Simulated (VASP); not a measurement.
# GaN (Imm2) in VASP: further runs

Runs on GaN. Level: r2SCAN. Tasks: single point.

All numbers are computed with VASP 6.6.1; they aren't measurements. Logs are shortened: lines on timing, memory, paths and dates and some standing lists are left out, and cuts for length are marked.

### 1 The cell of the first run

Symmetry: Imm2, No. 44, orthorhombic system. Conventional cell: a = 3.180 Å, b = 3.180 Å, c = 4.498 Å, α = 90.00°, β = 90.00°, γ = 90.00°. Ga (site symmetry mm2) has 4 N at 1.87 to 2.03 Å within 2.5 Å. Within 2.5 Å of N (site symmetry mm2) lie 4 Ga at 1.87 to 2.03 Å.

### 2 Single point, r2SCAN (atoms displaced along a vibrational mode)

Input file POSCAR:

```
GaN
1.0
    0.0000000000      2.2489367689      2.2489367689
    2.2489367689      0.0000000000      2.2489367689
    2.2489367689      2.2489367689      0.0000000000
Ga N
1 1
Direct
    0.0053597319     -0.0053597319      0.0053597319
    0.7233207261      0.7766792739      0.7233207261
```

Input file INCAR.step1:

```
PREC = Accurate ; ENCUT = 520
ISMEAR = 0 ; SIGMA = 0.05
LREAL = F ; LASPH = T
NELM = 60 ; NBANDS = 16
GGA = PE ; ALGO = Normal
EDIFF = 1E-4 ; LWAVE = T
LCHARG = F
```

Input file INCAR.step2:

```
PREC = Accurate ; ENCUT = 520
EDIFF = 1E-7 ; ISMEAR = 0
SIGMA = 0.05 ; LREAL = F
LASPH = T ; NELM = 60
ALGO = Normal ; ISIF = 2
LWAVE = F ; LCHARG = F
METAGGA = R2SCAN ; LMIXTAU = T
NBANDS = 16 ; ISTART = 1
```

Input file KPOINTS:

```
Automatic mesh
0
Gamma
  10 10 10
```

Potentials or basis: VASP PAW PBE potentials, release 64 (Ga_d, N).

Launch:

```console
$ cat potpaw_PBE.64/Ga_d/POTCAR potpaw_PBE.64/N/POTCAR > POTCAR
$ cp INCAR.step1 INCAR
$ mpirun -np 1 vasp_std > vasp.out
$ cp INCAR.step2 INCAR
$ mpirun -np 1 vasp_std > vasp.out
```

OUTCAR:

```text
PREC = Accurate
   ENCUT = 520
   EDIFF = 1E-7
   ISMEAR = 0
   LREAL = F
   LASPH = T
   NELM = 60
   ISIF = 2
   METAGGA = R2SCAN
   ISTART = 1

 ion  position               nearest neighbor table
   1  0.005  0.995  0.005-   2 1.87   2 1.87   2 2.03   2 2.03
   2  0.723  0.777  0.723-   1 1.87   1 1.87   1 2.03   1 2.03

  LATTYP: Found a face centered cubic cell.
 ALAT       =     4.4978735378

  Lattice vectors:

 A1 = (   0.0000000000,   2.2489367689,   2.2489367689)
 A2 = (   2.2489367689,   0.0000000000,   2.2489367689)
 A3 = (   2.2489367689,   2.2489367689,   0.0000000000)

Analysis of symmetry for initial positions (statically):
=====================================================================
 Subroutine PRICEL returns:
 Original cell was already a primitive cell.

 Routine SETGRP: Setting up the symmetry group for a
 face centered cubic supercell.

 Subroutine GETGRP returns: Found  4 space group operations
 (whereof  4 operations were pure point group operations)
 out of a pool of 48 trial point group operations.

The static configuration has the point symmetry C_2v.

Analysis of symmetry for dynamics (positions and initial velocities):
=====================================================================
 Subroutine PRICEL returns:
 Original cell was already a primitive cell.

 Routine SETGRP: Setting up the symmetry group for a
 face centered cubic supercell.

 Subroutine GETGRP returns: Found  4 space group operations
 (whereof  4 operations were pure point group operations)
 out of a pool of 48 trial point group operations.

The dynamic configuration has the point symmetry C_2v.

 Subroutine INISYM returns: Found  4 space group operations
 (whereof  4 operations are pure point group operations),
 and found     1 'primitive' translations

----------------------------------------------------------------------------------------

                                     Primitive cell

  volume of cell :      22.7490

  direct lattice vectors                    reciprocal lattice vectors
     0.000000000  2.248936769  2.248936769    -0.222327282  0.222327282  0.222327282
     2.248936769  0.000000000  2.248936769     0.222327282 -0.222327282  0.222327282
     2.248936769  2.248936769  0.000000000     0.222327282  0.222327282 -0.222327282

  length of vectors
     3.180476879  3.180476879  3.180476879     0.385082149  0.385082149  0.385082149

  position of ions in fractional coordinates (direct lattice)
[... 79 lines left out ...]
   EDIFF  = 0.1E-06   stopping-criterion for ELM
   LREAL  =      F    real-space projection
   EDIFFG = 0.1E-05   stopping-criterion for IOM
   NSW    =      0    number of steps for IOM
   IBRION =     -1    ionic relax: 0-MD 1-quasi-New 2-CG
   NFREE  =      0    steps in history (QN), initial steepest desc. (CG)
   ISIF   =      2    stress and relaxation
   ISYM   =      2    0-nonsym 1-usesym 2-fastsym
   POTIM  = 0.5000    time-step for ionic-motion
   TEBEG  =    0.0;   TEEND  =   0.0 temperature during run
   PSTRESS=    0.0 pullay stress
   NELECT =      18.0000    total number of electrons
   NUPDOWN=      -1.0000    fix difference up-down
   EMIN   =  10.00;   EMAX   =-10.00  energy-range for DOS
   EFERMI =   0.00;   METHOD = LEGACY
   ISMEAR =     0;   SIGMA  =   0.05  broadening in eV -4-tet -1-fermi 0-gaus
   EFERMI_NEDOS =   21; number of points for ismear=-14 and -15
   IALGO  =     38    algorithm
   IMIX   =      4    mixing-type and parameters
     AMIX     =   0.40;   BMIX     =  1.00
     AMIX_MAG =   1.60;   BMIX_MAG =  1.00
  volume/ion in A,a.u.               =      11.37        76.76
  Fermi-wavevector in a.u.,A,eV,Ry     =   1.514183  2.861391 31.194768  2.292751
  Thomas-Fermi vector in A             =   2.623875
   LORBIT       =      0    0 simple, 1 ext, 2 COOP (PROOUT), +10 PAW based schemes
   METAGGA = R2SCAN    functional components
   LHFCALC =     F    Hartree Fock is set to
   AEXX    =    0.0000 exact exchange contribution
   IVDW    =     0    specifies the selected vdW correction
   LEPSILON=     F    determine dielectric tensor
   LRPA    =     F    only Hartree local field effects (RPA)
 non-spin polarized calculation
 Gauss-broadening in eV      SIGMA  =   0.05
  energy-cutoff  :      520.00
  volume of cell :       22.75
 maximum number of plane-waves:       622
   NGX = 11   NGY = 11   NGZ = 11

 number of electron      18.0000000 magnetization

 Free energy of the ion-electron system (eV)
  ---------------------------------------------------
  ext. energy  EPLUGINS =         0.00000000
  ---------------------------------------------------
  free energy    TOTEN  =       -21.76276311 eV

  energy without entropy =      -21.76276311  energy(sigma->0) =      -21.76276311

 E-fermi :   5.5562     XC(G=0): -12.6668

 val. band max:        5.2932495381   @ k =   0.0000   0.0000   0.0000
 cond. band min:       7.2500724238   @ k =   0.0000   0.0000   0.0000
 fundamental gap:      1.9568228857
 Fermi energy:         5.5561661735

 k-point     1 :       0.0000    0.0000    0.0000
  band No.  band energies     occupation
      1     -11.7716      2.00000
      2      -8.8405      2.00000
      3      -8.7430      2.00000
      4      -8.7384      2.00000
      5      -8.4414      2.00000
      6      -8.4287      2.00000
[... 433 lines left out ...]
      3      -8.6412      2.00000
      4      -8.4623      2.00000
      5      -8.3853      2.00000
      6      -7.7085      2.00000
[... 8 lines left out ...]
     15      23.4956      0.00000
     16      25.7068      0.00000

 [... further k-points ...]

------------------------ aborting loop because EDIFF is reached ----------------------------------------

  FORCE on cell =-STRESS in cart. coord.  units (eV):
  Direction    XX          YY          ZZ          XY          YZ          ZX
  --------------------------------------------------------------------------------------
  -------------------------------------------------------------------------------------
  Total        0.5905094      0.1787678      0.5905094      0.0000000      0.0000000     -1.2994286
  in kB       41.5887295     12.5903592     41.5887295      0.0000000      0.0000000    -91.5168910
  external PRESSURE =      31.9226061 kB  Pullay stress =       0.0000000 kB

 VOLUME and BASIS-vectors are now :
 -----------------------------------------------------------------------------
  energy-cutoff  :      520.00
  volume of cell :       22.75
      direct lattice vectors                 reciprocal lattice vectors
     0.000000000  2.248936769  2.248936769    -0.222327282  0.222327282  0.222327282
     2.248936769  0.000000000  2.248936769     0.222327282 -0.222327282  0.222327282
     2.248936769  2.248936769  0.000000000     0.222327282  0.222327282 -0.222327282

 POSITION                                       TOTAL-FORCE (eV/Angst)
 -----------------------------------------------------------------------------------
      2.24894      0.02411      2.24894        -0.000000     -1.830759     -0.000000
      3.37341      3.25341      3.37341         0.000000      1.830759      0.000000
 -----------------------------------------------------------------------------------
    total drift:                               -0.000015     -0.008067     -0.000015

  FREE ENERGIE OF THE ION-ELECTRON SYSTEM (eV)
  ---------------------------------------------------
  free  energy   TOTEN  =       -21.7627631095 eV

  energy  without entropy=      -21.7627631095  energy(sigma->0) =      -21.76276311
```

OUTCAR.step1:

```text
PREC = Accurate
   ENCUT = 520
   ISMEAR = 0
   LREAL = F
   LASPH = T
[... 676 lines left out ...]
 -----------------------------------------------------------------------------------
      2.24894      0.02411      2.24894         0.000000     -1.747114      0.000000
      3.37341      3.25341      3.37341         0.000000      1.747114      0.000000
 -----------------------------------------------------------------------------------
    total drift:                               -0.000001     -0.000431     -0.000001

  FREE ENERGIE OF THE ION-ELECTRON SYSTEM (eV)
  ---------------------------------------------------
  free  energy   TOTEN  =       -12.0104860427 eV

  energy  without entropy=      -12.0104860427  energy(sigma->0) =      -12.01048604
```

OSZICAR.step1:

```text
N       E                     dE             d eps       ncg     rms          rms(c)
DAV:   1     0.796267816604E+02    0.79627E+02   -0.93568E+03  6168   0.202E+03
DAV:   2    -0.846264322105E+01   -0.88089E+02   -0.81609E+02  6208   0.323E+02
DAV:   3    -0.140110540633E+02   -0.55484E+01   -0.55282E+01  6520   0.695E+01
DAV:   4    -0.140704050908E+02   -0.59351E-01   -0.59344E-01  6768   0.766E+00
DAV:   5    -0.140711829696E+02   -0.77788E-03   -0.77787E-03  6816   0.780E-01    0.783E+00
DAV:   6    -0.120097723709E+02    0.20614E+01   -0.50947E+00  8336   0.410E+01    0.270E+00
DAV:   7    -0.120188542223E+02   -0.90819E-02   -0.33144E-01  5944   0.665E+00    0.179E+00
DAV:   8    -0.120143644772E+02    0.44897E-02   -0.57645E-02  6336   0.341E+00    0.778E-01
DAV:   9    -0.120102374845E+02    0.41270E-02   -0.14720E-02  8360   0.276E+00    0.197E-01
DAV:  10    -0.120105679748E+02   -0.33049E-03   -0.14634E-03  6352   0.523E-01    0.885E-02
DAV:  11    -0.120104860427E+02    0.81932E-04   -0.21666E-04  4896   0.231E-01
   1 F= -.12010486E+02 E0= -.12010486E+02  d E =-.469277E-16
```

It took 2.5 min on 1 thread of Intel Xeon Platinum 8259CL at 2.50GHz (Skylake/Cascade Lake), shared host; peak memory 0.18 GiB.

What came out:

```
Free energy            : -21.7628 eV
Pressure               : 3.2 GPa
Largest force          : 1.831 eV/Å
Band gap on the k mesh : 1.96 eV
```

Forces in eV/Å, atoms in the order of the input:
```
Ga   0.000 -1.831  0.000
N    0.000  1.831  0.000
```

Levels at points of the mesh, in eV from the valence-band top:
| k point | band 7 | band 8 | band 9 | band 10 | band 11 | band 12 |
| --- | --- | --- | --- | --- | --- | --- |
| (0.00, 0.00, 0.00) | -0.56 | -0.15 | 0.00 | 1.96 | 10.72 | 10.83 |
| (0.50, 0.00, 0.00) | -7.67 | -1.51 | -0.91 | 5.11 | 9.26 | 10.34 |
| (0.00, 0.50, 0.00) | -7.14 | -1.57 | -0.86 | 4.85 | 9.18 | 10.16 |
| (0.50, 0.50, 0.00) | -6.51 | -2.97 | -2.94 | 3.50 | 6.95 | 12.35 |
| (0.50, 0.00, 0.50) | -6.40 | -3.23 | -2.84 | 3.53 | 7.11 | 12.36 |

Caveat: the cell differs from its parent crystal (atoms displaced along a vibrational mode); the cell stands under pressure; the PAW data sets were made with another functional, which shifts forces and pressure a little.

### 3 Single point, r2SCAN (atoms displaced along a vibrational mode)

Input file POSCAR:

```
GaN
1.0
    0.0000000000      2.2489367689      2.2489367689
    2.2489367689      0.0000000000      2.2489367689
    2.2489367689      2.2489367689      0.0000000000
Ga N
1 1
Direct
   -0.0046897654      0.0046897654     -0.0046897654
    0.7733443646      0.7266556354      0.7733443646
```

Input file INCAR.step1:

```
PREC = Accurate ; ENCUT = 520
ISMEAR = 0 ; SIGMA = 0.05
LREAL = False ; LASPH = True
NELM = 60 ; NBANDS = 16
GGA = PE ; ALGO = Normal
EDIFF = 1E-4 ; LWAVE = True
LCHARG = False
```

Input file INCAR.step2:

```
PREC = Accurate ; ENCUT = 520
EDIFF = 1E-6 ; ISMEAR = 0
SIGMA = 0.05 ; LREAL = False
LASPH = True ; NELM = 60
ALGO = Normal ; ISIF = 2
LWAVE = False ; LCHARG = True
METAGGA = R2SCAN ; LMIXTAU = True
LELF = True ; LVHAR = True
NBANDS = 16 ; ISTART = 1
```

KPOINTS is that of step 2.

Potentials or basis: VASP PAW PBE potentials, release 64 (Ga_d, N).

Launch:

```console
$ cat potpaw_PBE.64/Ga_d/POTCAR potpaw_PBE.64/N/POTCAR > POTCAR
$ cp INCAR.step1 INCAR
$ mpirun -np 1 vasp_std > vasp.out
$ cp INCAR.step2 INCAR
$ mpirun -np 1 vasp_std > vasp.out
```

OUTCAR:

```text
PREC = Accurate
   ENCUT = 520
   EDIFF = 1E-6
   ISMEAR = 0
   LREAL = False
   LASPH = True
   NELM = 60
   ISIF = 2
   METAGGA = R2SCAN
   ISTART = 1

 ion  position               nearest neighbor table
   1  0.995  0.005  0.995-   2 1.88   2 1.88   2 2.02   2 2.02
   2  0.773  0.727  0.773-   1 1.88   1 1.88   1 2.02   1 2.02

  LATTYP: Found a face centered cubic cell.
 ALAT       =     4.4978735378

  Lattice vectors:

 A1 = (   0.0000000000,   2.2489367689,   2.2489367689)
 A2 = (   2.2489367689,   0.0000000000,   2.2489367689)
 A3 = (   2.2489367689,   2.2489367689,   0.0000000000)

Analysis of symmetry for initial positions (statically):
=====================================================================
 Subroutine PRICEL returns:
 Original cell was already a primitive cell.

 Routine SETGRP: Setting up the symmetry group for a
 face centered cubic supercell.

 Subroutine GETGRP returns: Found  4 space group operations
 (whereof  4 operations were pure point group operations)
 out of a pool of 48 trial point group operations.

The static configuration has the point symmetry C_2v.

Analysis of symmetry for dynamics (positions and initial velocities):
=====================================================================
 Subroutine PRICEL returns:
 Original cell was already a primitive cell.

 Routine SETGRP: Setting up the symmetry group for a
 face centered cubic supercell.

 Subroutine GETGRP returns: Found  4 space group operations
 (whereof  4 operations were pure point group operations)
 out of a pool of 48 trial point group operations.

The dynamic configuration has the point symmetry C_2v.

 Subroutine INISYM returns: Found  4 space group operations
 (whereof  4 operations are pure point group operations),
 and found     1 'primitive' translations

----------------------------------------------------------------------------------------

                                     Primitive cell

  volume of cell :      22.7490

[... 109 lines left out ...]
  volume/ion in A,a.u.               =      11.37        76.76
  Fermi-wavevector in a.u.,A,eV,Ry     =   1.514183  2.861391 31.194768  2.292751
  Thomas-Fermi vector in A             =   2.623875
   LORBIT       =      0    0 simple, 1 ext, 2 COOP (PROOUT), +10 PAW based schemes
   METAGGA = R2SCAN    functional components
   LHFCALC =     F    Hartree Fock is set to
   AEXX    =    0.0000 exact exchange contribution
   IVDW    =     0    specifies the selected vdW correction
   LEPSILON=     F    determine dielectric tensor
   LRPA    =     F    only Hartree local field effects (RPA)
 non-spin polarized calculation
 Gauss-broadening in eV      SIGMA  =   0.05
  energy-cutoff  :      520.00
  volume of cell :       22.75
 maximum number of plane-waves:       622
   NGX = 11   NGY = 11   NGZ = 11

 number of electron      18.0000002 magnetization

 Free energy of the ion-electron system (eV)
  ---------------------------------------------------
  ext. energy  EPLUGINS =         0.00000000
  ---------------------------------------------------
  free energy    TOTEN  =       -21.79380690 eV

  energy without entropy =      -21.79380690  energy(sigma->0) =      -21.79380690

 E-fermi :   5.5549     XC(G=0): -12.6678

 val. band max:        5.2746016306   @ k =   0.0000   0.0000   0.0000
 cond. band min:       7.2482297381   @ k =   0.0000   0.0000   0.0000
 fundamental gap:      1.9736281075
 Fermi energy:         5.5549203716

 k-point     1 :       0.0000    0.0000    0.0000
  band No.  band energies     occupation
      1     -11.7550      2.00000
      2      -8.8255      2.00000
      3      -8.7417      2.00000
      4      -8.7399      2.00000
      5      -8.4307      2.00000
      6      -8.4209      2.00000
[... 433 lines left out ...]
      3      -8.6857      2.00000
      4      -8.4401      2.00000
      5      -8.3815      2.00000
      6      -7.6977      2.00000
[... 8 lines left out ...]
     15      24.0671      0.00000
     16      25.6876      0.00000

 [... further k-points ...]

------------------------ aborting loop because EDIFF is reached ----------------------------------------

  FORCE on cell =-STRESS in cart. coord.  units (eV):
  Direction    XX          YY          ZZ          XY          YZ          ZX
  --------------------------------------------------------------------------------------
  -------------------------------------------------------------------------------------
  Total        0.4825696      0.1695227      0.4825696      0.0000000      0.0000000      1.1336258
  in kB       33.9866863     11.9392381     33.9866863      0.0000000      0.0000000     79.8396382
  external PRESSURE =      26.6375369 kB  Pullay stress =       0.0000000 kB

 VOLUME and BASIS-vectors are now :
 -----------------------------------------------------------------------------
  energy-cutoff  :      520.00
  volume of cell :       22.75
      direct lattice vectors                 reciprocal lattice vectors
     0.000000000  2.248936769  2.248936769    -0.222327282  0.222327282  0.222327282
     2.248936769  0.000000000  2.248936769     0.222327282 -0.222327282  0.222327282
     2.248936769  2.248936769  0.000000000     0.222327282  0.222327282 -0.222327282

 POSITION                                       TOTAL-FORCE (eV/Angst)
 -----------------------------------------------------------------------------------
      2.24894      4.47678      2.24894        -0.000000      1.612363     -0.000000
      3.37341      3.47841      3.37341         0.000000     -1.612363      0.000000
 -----------------------------------------------------------------------------------
    total drift:                               -0.000005      0.008807     -0.000006

  FREE ENERGIE OF THE ION-ELECTRON SYSTEM (eV)
  ---------------------------------------------------
  free  energy   TOTEN  =       -21.7938069032 eV

  energy  without entropy=      -21.7938069032  energy(sigma->0) =      -21.79380690
```

It took 2 min on 1 thread of Intel Xeon Platinum 8259CL at 2.50GHz (Skylake/Cascade Lake), shared host; peak memory 0.19 GiB.

What came out:

- Free energy: -21.7938 eV
- Pressure: 2.7 GPa
- Largest force: 1.612 eV/Å
- Band gap on the k mesh: 1.97 eV

Forces on the atoms (eV/Å):
```
Ga   0.000  1.612  0.000
N    0.000 -1.612  0.000
```

Levels at points of the mesh, in eV from the valence-band top:
```csv
k point,band 5,band 6,band 7,band 8,band 9,band 10,band 11,band 12,band 13,band 14
"(0.00, 0.00, 0.00)",-13.71,-13.70,-0.49,-0.15,0.00,1.97,10.74,10.85,11.13,18.40
"(0.50, 0.00, 0.00)",-13.66,-12.54,-7.15,-1.50,-0.88,4.88,9.22,10.25,11.29,16.35
"(0.00, 0.50, 0.00)",-13.65,-12.53,-7.62,-1.46,-0.93,5.12,9.28,10.41,11.55,16.25
"(0.50, 0.50, 0.00)",-13.62,-12.18,-6.48,-2.96,-2.94,3.53,7.00,12.39,14.86,14.93
"(0.50, 0.00, 0.50)",-13.62,-12.13,-6.39,-3.18,-2.84,3.56,7.12,12.39,14.52,15.13
```

Caveat: the cell differs from its parent crystal (atoms displaced along a vibrational mode); the PAW data sets were made with another functional, which shifts forces and pressure a little.
